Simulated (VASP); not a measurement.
# SiC (Cm) in VASP: a series of runs, part 2 of 2

VASP 6.6.1. The steps go on from the part before.

## Step 4: Single point, r2SCAN (the part above a cut slid along it)

Contents of POSCAR:

```
SiC
1.0
   -1.5387796673     -2.6652445653      0.0000000000
    1.5387796672     -2.6652445654      0.0000000000
   -0.0000000001     -4.4418965926     10.0767691650
Si C
4 4
Direct
   -0.1616782148     -0.1616782148      0.5940376193
    0.5883051185      0.5883051185      0.0940376193
   -0.2867328485     -0.2867328485      0.3440931819
   -0.7033828485     -0.7033828485      0.8440931819
   -0.0049898034     -0.0049898034      0.4060040042
   -0.0883064700     -0.0883064700      0.9060040042
    0.8694517267     -0.1305482733      0.1566641945
    0.4528017267     -0.5471982733      0.6566641945
```

Contents of INCAR.step1:

```
ALGO = Normal
EDIFF = 1E-4
ENCUT = 520
GGA = PE
ISMEAR = 0
LASPH = True
LCHARG = False
LREAL = False
LWAVE = True
NBANDS = 26
NELM = 80
PREC = Accurate
SIGMA = 0.05
```

Contents of INCAR.step2:

```
ALGO = Normal
EDIFF = 1E-7
ENCUT = 520
ISIF = 2
ISMEAR = 0
ISTART = 1
LASPH = True
LCHARG = False
LMIXTAU = True
LREAL = False
LWAVE = False
METAGGA = R2SCAN
NBANDS = 26
NELM = 80
PREC = Accurate
SIGMA = 0.05
```

Contents of KPOINTS:

```
k-points
0
Gamma
  8 8 3
```

Potentials or basis: VASP PAW PBE potentials, release 64 (Si, C).

Run with:

```
$ cat potpaw_PBE.64/Si/POTCAR potpaw_PBE.64/C/POTCAR > POTCAR
$ cp INCAR.step1 INCAR
$ mpirun -np 1 vasp_std > vasp.out
$ cp INCAR.step2 INCAR
$ mpirun -np 1 vasp_std > vasp.out
```

OUTCAR:

```text
EDIFF = 1E-7
   ENCUT = 520
   ISIF = 2
   ISMEAR = 0
   ISTART = 1
   LASPH = True
   LREAL = False
   METAGGA = R2SCAN
   NELM = 80
   PREC = Accurate

 ion  position               nearest neighbor table
   1  0.838  0.838  0.594-   8 1.89   8 1.89   8 1.89   5 1.89   3 3.08   3 3.08   3 3.08   4 3.08
                             4 3.08   4 3.08
   2  0.588  0.588  0.094-   7 1.89   7 1.89   7 1.89   6 2.09   4 2.95   4 2.95   3 3.08   3 3.08
                             3 3.08
   3  0.713  0.713  0.344-   5 1.88   5 1.88   5 1.88   7 1.89   1 3.08   1 3.08   1 3.08   2 3.08
                             2 3.08   2 3.08
   4  0.297  0.297  0.844-   6 1.88   6 1.88   6 1.88   8 1.89   2 2.95   2 2.95   1 3.08   1 3.08
                             1 3.08
   5  0.995  0.995  0.406-   3 1.88   3 1.88   3 1.88   1 1.89
   6  0.912  0.912  0.906-   4 1.88   4 1.88   4 1.88   2 2.09
   7  0.869  0.869  0.157-   2 1.89   2 1.89   2 1.89   3 1.89
   8  0.453  0.453  0.657-   1 1.89   1 1.89   1 1.89   4 1.89

  LATTYP: Found a base centered monoclinic cell.
 ALAT       =     5.3304891307
 B/A-ratio  =     0.5773502692
 C/A-ratio  =     1.8977381075
 COS(beta)  =    -0.0878414147

  Lattice vectors:

 A1 = (  -1.5387796673,  -2.6652445653,   0.0000000000)
 A2 = (   1.5387796672,  -2.6652445654,   0.0000000000)
 A3 = (   0.0000000000,   0.8885925381,  10.0767691650)

Analysis of symmetry for initial positions (statically):
=====================================================================
 Subroutine PRICEL returns:
 Original cell was already a primitive cell.

 Routine SETGRP: Setting up the symmetry group for a
 base centered monoclinic supercell.

 Subroutine GETGRP returns: Found  2 space group operations
 (whereof  2 operations were pure point group operations)
 out of a pool of  4 trial point group operations.

The static configuration has the point symmetry C_1h.

Analysis of symmetry for dynamics (positions and initial velocities):
=====================================================================
 Subroutine PRICEL returns:
 Original cell was already a primitive cell.

 Routine SETGRP: Setting up the symmetry group for a
 base centered monoclinic supercell.

 Subroutine GETGRP returns: Found  2 space group operations
 (whereof  2 operations were pure point group operations)
 out of a pool of  4 trial point group operations.

The dynamic configuration has the point symmetry C_1h.

 Subroutine INISYM returns: Found  2 space group operations
 (whereof  2 operations are pure point group operations),
 and found     1 'primitive' translations

----------------------------------------------------------------------------------------

                                     Primitive cell

  volume of cell :      82.6542

  direct lattice vectors                    reciprocal lattice vectors
    -1.538779667 -2.665244565  0.000000000    -0.324932809 -0.187600045 -0.082695156
     1.538779667 -2.665244565  0.000000000     0.324932809 -0.187600045 -0.082695156
    -0.000000000 -4.441896593 10.076769165     0.000000000  0.000000000  0.099238157

  length of vectors
[... 54 lines left out ...]
  0.375000  0.000000  0.000000      4.000000
  0.500000  0.000000  0.000000      2.000000
  0.125000  0.125000  0.000000      2.000000
[... 16 lines left out ...]
  0.125000  0.000000  0.333333      4.000000
  0.250000  0.000000  0.333333      4.000000
 [... further k-points ...]
   k-points           NKPTS =     57   k-points in BZ     NKDIM =     57   number of bands    NBANDS=     26
   number of dos      NEDOS =    301   number of ions     NIONS =      8
   total plane-waves  NPLWV =  48384
   dimension x,y,z NGX =    24 NGY =   24 NGZ =   84
   dimension x,y,z NGXF=    48 NGYF=   48 NGZF=  168
   ions per type =               4   4
   NGX,Y,Z   is equivalent  to a cutoff of  12.96, 12.96, 12.68 a.u.
   NGXF,Y,Z  is equivalent  to a cutoff of  25.93, 25.93, 25.36 a.u.
 SYSTEM =  unknown system
   PREC   = accura    normal or accurate (medium, high low for compatibility)
   ISTART =      1    job   : 0-new  1-cont  2-samecut
   ICHARG =      0    charge: 1-file 2-atom 10-const
   ISPIN  =      1    spin polarized calculation?
   LNONCOLLINEAR =      F non collinear calculations
   LSORBIT =      F    spin-orbit coupling
   LASPH  =      T    aspherical Exc in radial PAW
   ENCUT  =  520.0 eV  38.22 Ry    6.18 a.u.   5.72  5.72 20.48*2*pi/ulx,y,z
   NELM   =     80;   NELMIN=  2; NELMDL=  0     # of ELM steps
   EDIFF  = 0.1E-06   stopping-criterion for ELM
   LREAL  =      F    real-space projection
   EDIFFG = 0.1E-05   stopping-criterion for IOM
   NSW    =      0    number of steps for IOM
   IBRION =     -1    ionic relax: 0-MD 1-quasi-New 2-CG
   NFREE  =      0    steps in history (QN), initial steepest desc. (CG)
   ISIF   =      2    stress and relaxation
   ISYM   =      2    0-nonsym 1-usesym 2-fastsym
   POTIM  = 0.5000    time-step for ionic-motion
   TEBEG  =    0.0;   TEEND  =   0.0 temperature during run
   PSTRESS=    0.0 pullay stress
   NELECT =      32.0000    total number of electrons
   NUPDOWN=      -1.0000    fix difference up-down
   EMIN   =  10.00;   EMAX   =-10.00  energy-range for DOS
   EFERMI =   0.00;   METHOD = LEGACY
   ISMEAR =     0;   SIGMA  =   0.05  broadening in eV -4-tet -1-fermi 0-gaus
   EFERMI_NEDOS =   21; number of points for ismear=-14 and -15
   IALGO  =     38    algorithm
   IMIX   =      4    mixing-type and parameters
     AMIX     =   0.40;   BMIX     =  1.00
     AMIX_MAG =   1.60;   BMIX_MAG =  1.00
  volume/ion in A,a.u.               =      10.33        69.72
  Fermi-wavevector in a.u.,A,eV,Ry     =   1.193172  2.254769 19.370077  1.423661
  Thomas-Fermi vector in A             =   2.329193
   LORBIT       =      0    0 simple, 1 ext, 2 COOP (PROOUT), +10 PAW based schemes
   METAGGA = R2SCAN    functional components
   LHFCALC =     F    Hartree Fock is set to
   AEXX    =    0.0000 exact exchange contribution
   IVDW    =     0    specifies the selected vdW correction
   LEPSILON=     F    determine dielectric tensor
   LRPA    =     F    only Hartree local field effects (RPA)
 non-spin polarized calculation
 Gauss-broadening in eV      SIGMA  =   0.05
  energy-cutoff  :      520.00
  volume of cell :       82.65
 maximum number of plane-waves:      2240
   NGX = 11   NGY = 11   NGZ = 41

 number of electron      32.0000001 magnetization

 Free energy of the ion-electron system (eV)
  ---------------------------------------------------
  ext. energy  EPLUGINS =         0.00000000
  ---------------------------------------------------
  free energy    TOTEN  =       -76.01161611 eV

  energy without entropy =      -76.01161611  energy(sigma->0) =      -76.01161611

 E-fermi :   8.8833     XC(G=0): -11.9661

 val. band max:        8.6344033997   @ k =   0.0000   0.0000   0.0000
 cond. band min:      10.3607034905   @ k =   0.5000   0.0000   0.3333
 fundamental gap:      1.7263000909
 Fermi energy:         8.8832541322

 k-point     1 :       0.0000    0.0000    0.0000
  band No.  band energies     occupation
      1      -8.1761      2.00000
      2      -6.9798      2.00000
      3      -6.8768      2.00000
      4      -4.5349      2.00000
      5      -0.7386      2.00000
      6       3.4863      2.00000
[... 685 lines left out ...]
     25      17.4184      0.00000
     26      17.6978      0.00000

 [... further k-points ...]

------------------------ aborting loop because EDIFF is reached ----------------------------------------

  FORCE on cell =-STRESS in cart. coord.  units (eV):
  Direction    XX          YY          ZZ          XY          YZ          ZX
  --------------------------------------------------------------------------------------
  -------------------------------------------------------------------------------------
  Total       -0.9742140     -1.7897180      1.4448568      0.0000000     -7.0327778     -0.0000000
  in kB      -18.8842666    -34.6920824     28.0072572      0.0000000   -136.3241083     -0.0000000
  external PRESSURE =      -8.5230306 kB  Pullay stress =       0.0000000 kB

 VOLUME and BASIS-vectors are now :
 -----------------------------------------------------------------------------
  energy-cutoff  :      520.00
  volume of cell :       82.65
      direct lattice vectors                 reciprocal lattice vectors
    -1.538779667 -2.665244565  0.000000000    -0.324932809 -0.187600045 -0.082695156
     1.538779667 -2.665244565  0.000000000     0.324932809 -0.187600045 -0.082695156
    -0.000000000 -4.441896593 10.076769165     0.000000000  0.000000000  0.099238157

 POSITION                                       TOTAL-FORCE (eV/Angst)
 -----------------------------------------------------------------------------------
     -0.00000     -7.10732      5.98598        -0.000000     -0.071475      0.099922
     -0.00000     -3.55366      0.94760        -0.000000     -1.964021     -0.424320
     -0.00000     -5.33049      3.46735        -0.000000     -0.264423      0.261250
     -0.00000     -5.33049      8.50573        -0.000000     -0.105746     -0.155155
     -0.00000     -7.10732      4.09121         0.000000     -0.005059     -0.087162
     -0.00000     -8.88415      9.12959         0.000000      2.623780      0.095196
     -0.00000     -5.33049      1.57867        -0.000000     -0.449495      0.374209
     -0.00000     -5.33049      6.61705         0.000000      0.236440     -0.163941
 -----------------------------------------------------------------------------------
    total drift:                                0.000000      0.000272      0.000937

  FREE ENERGIE OF THE ION-ELECTRON SYSTEM (eV)
  ---------------------------------------------------
  free  energy   TOTEN  =       -76.0116161138 eV

  energy  without entropy=      -76.0116161138  energy(sigma->0) =      -76.01161611
```

Wall time 5.5 min (1 thread of Intel Xeon Platinum 8259CL at 2.50GHz (Skylake/Cascade Lake), shared host); peak memory 0.26 GiB.

What came out:

- Free energy: -76.0116 eV
- Pressure: -0.9 GPa
- Largest force: 2.626 eV/Å
- Band gap on the k mesh: 1.73 eV (least direct gap 2.99 eV)

Forces in eV/Å, atoms in the order of the input:
```
Si   0.000 -0.071  0.100
Si   0.000 -1.964 -0.424
Si   0.000 -0.264  0.261
Si   0.000 -0.106 -0.155
C    0.000 -0.005 -0.087
C    0.000  2.624  0.095
C    0.000 -0.449  0.374
C    0.000  0.236 -0.164
```

Stress tensor (GPa, compression positive):
```
 -1.89   0.00   0.00
  0.00  -3.47 -13.63
  0.00 -13.63   2.80
```

Levels at points of the mesh, in eV from the valence-band top:
```
           k point  band 14  band 15  band 16  band 17  band 18  band 19
(0.00, 0.00, 0.00)    -0.72    -0.63     0.00     5.20     5.35     6.01
(0.50, 0.00, 0.00)    -2.97    -2.06    -1.68     2.15     2.65     3.73
(0.50, 0.50, 0.00)    -2.98    -1.74    -1.33     1.78     2.31     3.42
```

Caveat: the cell differs from its parent crystal (the part above a cut slid along it); the stress differs along the axes, from -3 to 3 GPa; the PAW data sets were made with another functional, which shifts forces and pressure a little. A k mesh can miss the band edges.

## Step 5: The runs side by side

```csv
cell,gap on the mesh (eV),pressure (GPa),largest force (eV/Å)
"a = 3.078, b = 3.078, c = 10.116 Å, angles 85.6, 85.6, 60.0°, 8 atoms",1.03,-1.3,2.24
"a = 3.078, b = 3.078, c = 10.423 Å, angles 77.2, 77.2, 60.0°, 8 atoms",0.87,-1.8,1.19
"a = 3.078, b = 3.078, c = 11.012 Å, angles 69.6, 69.6, 60.0°, 8 atoms",1.73,-0.9,2.63
```

Alike in all rows: task single point; level r2SCAN; potentials or basis VASP PAW PBE potentials, release 64 (Si, C); no spin polarisation; k mesh 8 × 8 × 3; cutoff (eV) 520; smearing gaussian 0.05 eV.

Caveats: the PAW data sets were made with another functional, which shifts forces and pressure a little; the stress differs along the axes, from -7 to 2 GPa (at least some runs); the stress differs along the axes, from -10 to 5 GPa (at least some runs); the stress differs along the axes, from -3 to 3 GPa (at least some runs).

Absolute energies hang on the potentials; compare differences alone.
